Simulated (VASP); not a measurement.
Cu12HF: single point with PBE+D3(BJ)

System: Cu12HF, a slab with vacuum.

```
Cu F H
1.0
     5.10531    0.00000    0.00000
     2.55266    4.42133    0.00000
     0.00000    0.00000   17.16847
Cu F H
12 1 1
Direct
  0.16667 0.16667 0.05825
  0.66667 0.16667 0.05825
  0.16667 0.66667 0.05825
  0.66667 0.66667 0.05825
  0.83418 0.33316 0.17724
  0.33326 0.33355 0.17702
  0.83407 0.83337 0.17734
  0.33332 0.83394 0.17722
  0.00157 0.99977 0.29663
  0.50070 0.00093 0.29600
  0.00091 0.49997 0.29636
  0.50008 0.50042 0.29542
  0.88849 0.09087 0.45779
  0.70836 0.19813 0.42862
```

- Program: VASP 6.6.1
- Task: single point
- Functional: PBE
- Dispersion: D3(BJ)
- Potentials or basis: VASP PAW PBE potentials, release 64 (Cu_sv_GW, F, H)
- Cutoff: 610 eV
- k mesh: 4 × 4 × 1
- Occupations: fermi-dirac, width 0.15 eV
- Spin: no spin polarisation
- Dipole correction: no
- Further INCAR settings: ALGO = Normal; EDIFF = 1e-06; NBANDS = 131; NELMDL = -8

```yaml
Largest_force: 0.246 eV/Å
Band_gap_on_the_k_mesh: zero (bands 118 and 119 overlap by 0.03 eV)
Dispersion_energy_per_atom: -0.342 eV
```

Forces on the atoms (eV/Å):
```
Cu   0.004  0.002 -0.021
Cu  -0.002  0.004  0.012
Cu   0.004 -0.003 -0.009
Cu   0.000  0.000  0.014
Cu   0.001 -0.002  0.003
Cu  -0.001 -0.001  0.000
Cu   0.002  0.001  0.006
Cu  -0.001  0.003  0.000
Cu  -0.003  0.001  0.007
Cu   0.003  0.001 -0.002
Cu   0.001  0.003 -0.005
Cu  -0.001  0.000 -0.002
F    0.165 -0.128  0.127
H   -0.172  0.120 -0.130
```

Levels at points of the mesh, in eV from the Fermi level:
| k point | band 116 | band 117 | band 118 | band 119 | band 120 | band 121 |
| --- | --- | --- | --- | --- | --- | --- |
| (0.00, 0.00, 0.00) | -0.07 | -0.01 | -0.01 | 0.02 | 1.11 | 1.14 |
| (0.50, 0.00, 0.00) | -1.47 | -0.02 | -0.01 | 0.29 | 0.45 | 1.14 |
| (0.50, 0.50, 0.00) | -1.47 | -0.01 | -0.01 | 0.33 | 0.40 | 1.13 |
| (0.00, 0.50, 0.00) | -1.47 | -0.01 | -0.01 | 0.32 | 0.42 | 1.13 |

It took 54 min on 1 thread of Intel(R) Xeon(R) Platinum 8488C (Sapphire Rapids) (shared host), peak memory 0.86 GiB.

Caveat: there is no dipole correction, which matters where the two faces differ. With open d or f shells a metallic result of PBE can be an artefact of self-interaction; +U or a hybrid may open a gap.
